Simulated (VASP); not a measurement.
# Li3CaP (P6_3/mmc) in VASP: a series of runs

The runs below take Li3CaP through single point, relaxation of cell and atoms, with PBE.

Everything below comes from runs of VASP 6.6.1. Logs are shortened: lines on timing, memory, paths and dates and some standing lists are left out, and cuts for length are marked.

**1. The cell of the first run**

The structure is hexagonal, space group P6_3/mmc (No. 194). Conventional cell: a = 5.570 Å, b = 5.570 Å, c = 7.730 Å, α = 90.00°, β = 90.00°, γ = 120.00°. Li (site symmetry 2/m) has 2 P at 2.51 Å and 4 Li at 2.79 Å and 4 Ca at 3.39 Å within 3.4 Å. Ca (site symmetry -6m2) has 3 P at 3.22 Å and 12 Li at 3.39 Å and 2 Ca at 3.87 Å within 4.2 Å. P (site symmetry -6m2) has 6 Li at 2.51 Å and 3 Ca at 3.22 Å within 3.3 Å.

The cell was generated, and may not be a known phase.

**2. Single point, PBE**

INCAR reads:

```
SYSTEM = Li3CaP
PREC = Accurate
ENCUT = 520
EDIFF = 1E-7
ISMEAR = 0
SIGMA = 0.1
LREAL = .FALSE.
LASPH = .TRUE.
NELM = 100
ALGO = Normal
ISIF = 2
LWAVE = .FALSE.
LCHARG = .TRUE.
GGA = PE
LELF = .TRUE.
LVHAR = .TRUE.
NBANDS = 35
```

KPOINTS reads:

```
Automatic mesh
0
G
  12 12 6
  0 0 0
```

POSCAR reads:

```
Li3CaP
1.0
    5.5700703697      0.0000000025      0.0000000000
   -2.7850351871      4.8238224398      0.0000000000
    0.0000000000      0.0000000000      7.7304826178
Li Ca P
6 2 2
Direct
    0.0000000000      0.5000000000      0.5000000000
    0.5000000000      0.5000000000      0.5000000000
    0.5000000000      0.0000000000      0.5000000000
    0.0000000000      0.5000000000      0.0000000000
    0.5000000000      0.5000000000      0.0000000000
    0.5000000000      0.0000000000      0.0000000000
    0.0000000000      0.0000000000      0.2500000000
    0.0000000000      0.0000000000      0.7500000000
    0.3333333333      0.6666666667      0.7500000000
    0.6666666667      0.3333333333      0.2500000000
```

Potentials or basis: VASP PAW PBE potentials, release 64 (Li_sv, Ca_sv, P).

Started as:

```bash
> cat potpaw_PBE.64/Li_sv/POTCAR potpaw_PBE.64/Ca_sv/POTCAR potpaw_PBE.64/P/POTCAR > POTCAR
> mpirun -np 1 vasp_std > vasp.out
```

OUTCAR:

```text
SYSTEM = Li3CaP
   PREC = Accurate
   ENCUT = 520
   EDIFF = 1E-7
   ISMEAR = 0
   LREAL = .FALSE.
   LASPH = .TRUE.
   NELM = 100
   ISIF = 2
   GGA = PE

 ion  position               nearest neighbor table
   1  0.000  0.500  0.500-   9 2.51  10 2.51
   2  0.500  0.500  0.500-   9 2.51  10 2.51
   3  0.500  0.000  0.500-   9 2.51  10 2.51
   4  0.000  0.500  0.000-   9 2.51  10 2.51
   5  0.500  0.500  0.000-   9 2.51  10 2.51
   6  0.500  0.000  0.000-   9 2.51  10 2.51
   7  0.000  0.000  0.250-
   8  0.000  0.000  0.750-
   9  0.333  0.667  0.750-   1 2.51   4 2.51   3 2.51   6 2.51   5 2.51   2 2.51
  10  0.667  0.333  0.250-   1 2.51   4 2.51   3 2.51   6 2.51   5 2.51   2 2.51

  LATTYP: Found a hexagonal cell.
 ALAT       =     5.5700703697
 C/A-ratio  =     1.3878608536

  Lattice vectors:

 A1 = (   5.5700703697,   0.0000000025,   0.0000000000)
 A2 = (  -2.7850351871,   4.8238224398,   0.0000000000)
 A3 = (   0.0000000000,   0.0000000000,   7.7304826178)

Analysis of symmetry for initial positions (statically):
=====================================================================
 Subroutine PRICEL returns:
 Original cell was already a primitive cell.

 Routine SETGRP: Setting up the symmetry group for a
 hexagonal supercell.

 Subroutine GETGRP returns: Found 24 space group operations
 (whereof 12 operations were pure point group operations)
 out of a pool of 24 trial point group operations.

The static configuration has the point symmetry D_3d.
 The point group associated with its full space group is D_6h.

Analysis of symmetry for dynamics (positions and initial velocities):
=====================================================================
 Subroutine PRICEL returns:
 Original cell was already a primitive cell.

 Routine SETGRP: Setting up the symmetry group for a
 hexagonal supercell.

 Subroutine GETGRP returns: Found 24 space group operations
 (whereof 12 operations were pure point group operations)
 out of a pool of 24 trial point group operations.

The dynamic configuration has the point symmetry D_3d.
 The point group associated with its full space group is D_6h.

 Subroutine INISYM returns: Found 24 space group operations
 (whereof 12 operations are pure point group operations),
 and found     1 'primitive' translations

----------------------------------------------------------------------------------------

                                     Primitive cell

  volume of cell :     207.7106

  direct lattice vectors                    reciprocal lattice vectors
     5.570070370  0.000000003  0.000000000     0.179530945  0.103652240  0.000000000
    -2.785035187  4.823822440  0.000000000    -0.000000000  0.207304479  0.000000000
     0.000000000  0.000000000  7.730482618     0.000000000  0.000000000  0.129358030

  length of vectors
     5.570070370  5.570070370  7.730482618     0.207304479  0.207304479  0.129358030

  position of ions in fractional coordinates (direct lattice)
     0.000000000  0.500000000  0.500000000
     0.500000000  0.500000000  0.500000000
     0.500000000  0.000000000  0.500000000
     0.000000000  0.500000000  0.000000000
     0.500000000  0.500000000  0.000000000
     0.500000000  0.000000000  0.000000000
     0.000000000  0.000000000  0.250000000
     0.000000000  0.000000000  0.750000000
     0.333333333  0.666666667  0.750000000
     0.666666667  0.333333333  0.250000000

  ion indices of the primitive-cell ions
   primitive index   ion index
                 1           1
                 2           2
                 3           3
                 4           4
                 5           5
                 6           6
                 7           7
                 8           8
                 9           9
                10          10

----------------------------------------------------------------------------------------

 KPOINTS: Automatic mesh

Automatic generation of k-mesh.
 Grid dimensions read from file:
 generate k-points for:   12   12    6

 Generating k-lattice:

  Cartesian coordinates                     Fractional coordinates (reciprocal lattice)
     0.014960912  0.008637687  0.000000000     0.083333333  0.000000000  0.000000000
    -0.000000000  0.017275373  0.000000000     0.000000000  0.083333333  0.000000000
     0.000000000  0.000000000  0.021559672     0.000000000  0.000000000  0.166666667

  Length of vectors
     0.017275373  0.017275373  0.021559672

  Shift w.r.t. Gamma in fractional coordinates (k-lattice)
     0.000000000  0.000000000  0.000000000

 Subroutine IBZKPT returns following result:
 ===========================================

 Found     76 irreducible k-points:

 Following reciprocal coordinates:
            Coordinates               Weight
  0.000000  0.000000  0.000000      1.000000
  0.083333  0.000000  0.000000      6.000000
  0.166667 -0.000000  0.000000      6.000000
  0.250000  0.000000  0.000000      6.000000
[... 72 lines left out ...]

 E-fermi :   2.8121     XC(G=0):  -8.1420

 val. band max:        2.7984049464   @ k =   0.2500   0.0000   0.1667
 cond. band min:       2.8267402453   @ k =   0.1667   0.1667   0.0000
 fundamental gap:      0.0283352989
 Fermi energy:         2.8120698717

 k-point     1 :       0.0000    0.0000    0.0000
  band No.  band energies     occupation
      1     -43.8127      2.00000
      2     -43.8122      2.00000
      3     -43.7862      2.00000
      4     -43.7862      2.00000
      5     -43.7859      2.00000
      6     -43.7859      2.00000
[... 27 lines left out ...]
     34       6.2056      0.00000
     35       6.2056      0.00000

 k-point     2 :       0.0833    0.0000    0.0000
  band No.  band energies     occupation
      1     -43.8123      2.00000
      2     -43.8117      2.00000
      3     -43.7867      2.00000
      4     -43.7863      2.00000
      5     -43.7863      2.00000
      6     -43.7859      2.00000
[... 27 lines left out ...]
     34       6.1873      0.00000
     35       6.2521      0.00000

 k-point     3 :       0.1667   -0.0000    0.0000
  band No.  band energies     occupation
      1     -43.8112      2.00000
      2     -43.8106      2.00000
      3     -43.7878      2.00000
      4     -43.7875      2.00000
      5     -43.7863      2.00000
      6     -43.7859      2.00000
[... 27 lines left out ...]
     34       6.1393      0.00000
     35       6.3817      0.00000

 k-point     4 :       0.2500    0.0000    0.0000
  band No.  band energies     occupation
      1     -43.8093      2.00000
      2     -43.8088      2.00000
      3     -43.7897      2.00000
      4     -43.7893      2.00000
      5     -43.7863      2.00000
      6     -43.7859      2.00000
[... 27 lines left out ...]
     34       6.0775      0.00000
     35       6.5951      0.00000

 k-point     5 :       0.3333   -0.0000    0.0000
  band No.  band energies     occupation
      1     -43.8071      2.00000
      2     -43.8066      2.00000
      3     -43.7919      2.00000
      4     -43.7915      2.00000
      5     -43.7863      2.00000
      6     -43.7859      2.00000
[... 638 lines left out ...]
 k-point    22 :       0.1667   -0.0000    0.1667
  band No.  band energies     occupation
      1     -43.8111      2.00000
      2     -43.8106      2.00000
      3     -43.7878      2.00000
      4     -43.7875      2.00000
      5     -43.7863      2.00000
      6     -43.7859      2.00000
[... 27 lines left out ...]
     34       6.1012      0.00000
     35       6.2337      0.00000

 k-point    23 :       0.2500    0.0000    0.1667
  band No.  band energies     occupation
      1     -43.8093      2.00000
      2     -43.8089      2.00000
      3     -43.7896      2.00000
      4     -43.7893      2.00000
      5     -43.7863      2.00000
      6     -43.7859      2.00000
[... 27 lines left out ...]
     34       6.0054      0.00000
     35       6.3978      0.00000

 k-point    24 :       0.3333   -0.0000    0.1667
  band No.  band energies     occupation
      1     -43.8071      2.00000
      2     -43.8067      2.00000
      3     -43.7918      2.00000
      4     -43.7915      2.00000
      5     -43.7863      2.00000
      6     -43.7859      2.00000
[... 27 lines left out ...]
     34       5.8976      0.00000
     35       6.5872      0.00000

 [... further k-points ...]

------------------------ aborting loop because EDIFF is reached ----------------------------------------

  FORCE on cell =-STRESS in cart. coord.  units (eV):
  Direction    XX          YY          ZZ          XY          YZ          ZX
  --------------------------------------------------------------------------------------
  -------------------------------------------------------------------------------------
  Total        0.0012323      0.0012323     -0.0461217     -0.0000000      0.0000000      0.0000000
  in kB        0.0095053      0.0095053     -0.3557605     -0.0000000      0.0000000      0.0000000
  external PRESSURE =      -0.1122500 kB  Pullay stress =       0.0000000 kB

 VOLUME and BASIS-vectors are now :
 -----------------------------------------------------------------------------
  energy-cutoff  :      520.00
  volume of cell :      207.71
      direct lattice vectors                 reciprocal lattice vectors
     5.570070370  0.000000003  0.000000000     0.179530945  0.103652240  0.000000000
    -2.785035187  4.823822440  0.000000000    -0.000000000  0.207304479  0.000000000
     0.000000000  0.000000000  7.730482618     0.000000000  0.000000000  0.129358030

 POSITION                                       TOTAL-FORCE (eV/Angst)
 -----------------------------------------------------------------------------------
     -1.39252      2.41191      3.86524        -0.000000     -0.000000     -0.000000
      1.39252      2.41191      3.86524        -0.000000     -0.000000     -0.000000
      2.78504      0.00000      3.86524        -0.000000     -0.000000     -0.000000
     -1.39252      2.41191      0.00000        -0.000000     -0.000000     -0.000000
      1.39252      2.41191      0.00000        -0.000000     -0.000000     -0.000000
      2.78504      0.00000      0.00000        -0.000000     -0.000000     -0.000000
      0.00000      0.00000      1.93262        -0.000000      0.000000      0.000000
      0.00000      0.00000      5.79786         0.000000     -0.000000      0.000000
     -0.00000      3.21588      5.79786         0.000000      0.000000     -0.000000
      2.78504      1.60794      1.93262        -0.000000      0.000000      0.000000
 -----------------------------------------------------------------------------------
    total drift:                                0.000000      0.000000     -0.000000

  FREE ENERGIE OF THE ION-ELECTRON SYSTEM (eV)
  ---------------------------------------------------
  free  energy   TOTEN  =       -30.0448486801 eV

  energy  without entropy=      -30.0322730115  energy(sigma->0) =      -30.03856085
```

Wall time 6 min (1 thread of Intel Xeon 6975P-C (Granite Rapids), shared host); peak memory 0.62 GiB.

Results:

```
Free energy            : -30.0448 eV
Band gap on the k mesh : zero (bands 24 and 25 overlap by 0.15 eV)
```

Levels at points of the mesh, in eV from the Fermi level:
```csv
k point,band 22,band 23,band 24,band 25,band 26,band 27
"(0.00, 0.00, 0.00)",-2.36,-1.70,-0.95,0.41,0.41,0.94
"(0.50, 0.00, 0.00)",-2.34,-0.80,-0.25,0.34,0.41,0.58
"(0.00, 0.00, 0.50)",-2.47,-0.34,-0.34,0.48,0.48,0.66
"(0.50, 0.00, 0.50)",-2.48,-0.63,-0.63,0.88,0.88,1.19
```

Caveat: the cutoff is under 1.25 times the usual one of these potentials, so pressure, stress and relaxed cells hold a basis-set (Pulay) error.

**3. Single point, PBE**

INCAR reads:

```
ALGO = Normal ; EDIFF = 1E-6
ENCUT = 520 ; GGA = PE
ISIF = 2 ; ISMEAR = 0
LASPH = T ; LCHARG = F
LREAL = F ; LWAVE = F
NBANDS = 35 ; NELM = 100
PREC = Accurate ; SIGMA = 0.1
```

KPOINTS reads:

```
k-points
0
Gamma
  6 6 6
```

POSCAR is that of step 2.

Potentials or basis: VASP PAW PBE potentials, release 64 (Li_sv, Ca_sv, P).

Started as:

```bash
> cat potpaw_PBE.64/Li_sv/POTCAR potpaw_PBE.64/Ca_sv/POTCAR potpaw_PBE.64/P/POTCAR > POTCAR
> mpirun -np 1 vasp_std > vasp.out
```

Wall time 1.7 min (1 thread of Intel Xeon 6975P-C (Granite Rapids), shared host); peak memory 0.42 GiB.

It converged, with:

| Property | Result |
| --- | --- |
| Free energy | -30.0500 eV |
| Band gap on the k mesh | zero (bands 24 and 25 overlap by 0.09 eV) |

Levels at points of the mesh, in eV from the Fermi level:
```csv
k point,band 20,band 21,band 22,band 23,band 24,band 25,band 26,band 27,band 28,band 29
"(0.00, 0.00, 0.00)",-2.60,-2.40,-2.40,-1.74,-0.98,0.37,0.37,0.91,0.91,1.65
"(0.50, 0.00, 0.00)",-3.09,-2.63,-2.37,-0.83,-0.28,0.31,0.37,0.54,1.65,2.07
"(0.00, 0.00, 0.50)",-2.50,-2.50,-2.50,-0.37,-0.37,0.44,0.44,0.63,0.63,0.63
"(0.50, 0.00, 0.50)",-2.94,-2.52,-2.52,-0.66,-0.66,0.85,0.85,1.15,1.15,1.51
```

Caveat: the cutoff is under 1.25 times the usual one of these potentials, so pressure, stress and relaxed cells hold a basis-set (Pulay) error.

**4. Relaxation of cell and atoms, PBE**

This run uses another cell than the first one, of 21.68 Å³/atom.

INCAR reads:

```
SYSTEM = Li3CaP
ALGO = Normal ; EDIFF = 1E-7
EDIFFG = -0.01 ; ENCUT = 600
GGA = PE ; IBRION = 2
ISIF = 3 ; ISMEAR = 0
LASPH = .TRUE. ; LCHARG = .FALSE.
LREAL = .FALSE. ; LWAVE = .FALSE.
NELM = 100 ; NSW = 100
PREC = Accurate ; SIGMA = 0.1
```

KPOINTS reads:

```
k-points
0
G
  6 6 6
  0 0 0
```

POSCAR reads:

```
Li3CaP
1.0
    6.3593545700      0.0000000000      0.0000000000
   -3.1796772900      5.5073626100      0.0000000000
    0.0000000000      0.0000000000      6.1912609400
Li Ca P
6 2 2
Direct
    0.0000000000      0.5000000000      0.5000000000
    0.5000000000      0.5000000000      0.5000000000
    0.5000000000      0.0000000000      0.5000000000
    0.0000000000      0.5000000000      0.0000000000
    0.5000000000      0.5000000000      0.0000000000
    0.5000000000      0.0000000000      0.0000000000
    0.0000000000      0.0000000000      0.2500000000
    0.0000000000      0.0000000000      0.7500000000
    0.3333333300      0.6666666700      0.7500000000
    0.6666666700      0.3333333300      0.2500000000
```

Started as:

```bash
> cat potpaw_PBE.64/Li_sv/POTCAR potpaw_PBE.64/Ca_sv/POTCAR potpaw_PBE.64/P/POTCAR > POTCAR
> mpirun -np 1 vasp_std > vasp.out
```

Wall time 18 min (1 thread of Intel Xeon 6975P-C (Granite Rapids), shared host); peak memory 0.52 GiB.

The run converged. Its results:

- Free energy: -30.0174 eV
- Relaxed volume: 20.66 Å³/atom
- Relaxed cell: a = 5.594 Å, b = 5.594 Å, c = 7.623 Å, α = 90.00°, β = 90.00°, γ = 120.00°
- Space group after relaxing (to 0.1 Å): P6_3/mmc (No. 194)
- Energy gained by relaxing: 145.8 meV/atom
- Ionic steps: 8
- Pressure after relaxing: 0.0 GPa
- Band gap on the k mesh: zero (bands 24 and 25 overlap by 0.10 eV)

The path:
```tsv
step	energy change (eV)	largest force (eV/Å)	pressure (GPa)	volume (Å³)
1	0.0000	0.0000	1.95	216.84
2	-0.4824	0.0000	0.58	224.99
3	-0.9481	0.0000	-2.14	242.68
4	-1.2156	0.0000	-1.64	230.09
5	-1.4359	0.0000	-0.56	213.10
6	-0.9154	0.0000	4.43	179.56
7	-1.4559	0.0000	-0.14	208.34
8	-1.4575	0.0000	0.04	206.58
```

Final structure:
```
Li Ca P
1.0
     5.59370    0.00000    0.00000
    -2.79685    4.84429    0.00000
     0.00000    0.00000    7.62346
Li Ca P
6 2 2
Cartesian
  4.1953 2.4221 3.8117
  1.3984 2.4221 3.8117
  2.7969 0.0000 3.8117
  4.1953 2.4221 0.0000
  1.3984 2.4221 0.0000
  2.7969 0.0000 0.0000
  5.5937 0.0000 1.9059
  0.0000 0.0000 5.7176
  0.0000 3.2295 5.7176
  2.7969 1.6148 1.9059
```

Levels at points of the mesh, in eV from the Fermi level:
```
           k point  band 21  band 22  band 23  band 24  band 25  band 26  band 27  band 28
(0.00, 0.00, 0.00)    -2.41    -2.41    -1.74    -1.00     0.35     0.35     0.87     0.87
(0.50, 0.00, 0.00)    -2.65    -2.39    -0.85    -0.24     0.32     0.36     0.54     1.66
(0.00, 0.00, 0.50)    -2.52    -2.52    -0.35    -0.35     0.48     0.48     0.60     0.60
(0.50, 0.00, 0.50)    -2.54    -2.54    -0.65    -0.65     0.90     0.90     1.14     1.14
```

Caveat: the cutoff is under 1.25 times the usual one of these potentials, so pressure, stress and relaxed cells hold a basis-set (Pulay) error; a cell axis changed by over 15 % at a fixed basis, so the end point is rough.

**5. Overview**

| task | cell | k mesh | cutoff (eV) | gap on the mesh (eV) |
| --- | --- | --- | --- | --- |
| single point | a = 5.570, b = 5.570, c = 7.730 Å, angles 90.0, 90.0, 120.0°, 10 atoms | 12 × 12 × 6 | 520 | none |
| single point | a = 5.570, b = 5.570, c = 7.730 Å, angles 90.0, 90.0, 120.0°, 10 atoms | 6 × 6 × 6 | 520 | none |
| relaxation of cell and atoms | relaxed from a = 6.359, b = 6.359, c = 6.191 Å, angles 90.0, 90.0, 120.0°, 10 atoms | 6 × 6 × 6 | 600 | none |

Alike in all rows: level PBE; potentials or basis VASP PAW PBE potentials, release 64 (Li_sv, Ca_sv, P); no spin polarisation; smearing gaussian 0.1 eV.

Caveats: the cutoff is under 1.25 times the usual one of these potentials, so pressure, stress and relaxed cells hold a basis-set (Pulay) error; a cell axis changed by over 15 % at a fixed basis, so the end point is rough (at least some runs).

Absolute energies hang on the potentials; compare differences alone.

The gap in the log of VASP goes by the Fermi energy; the results here count the filled bands.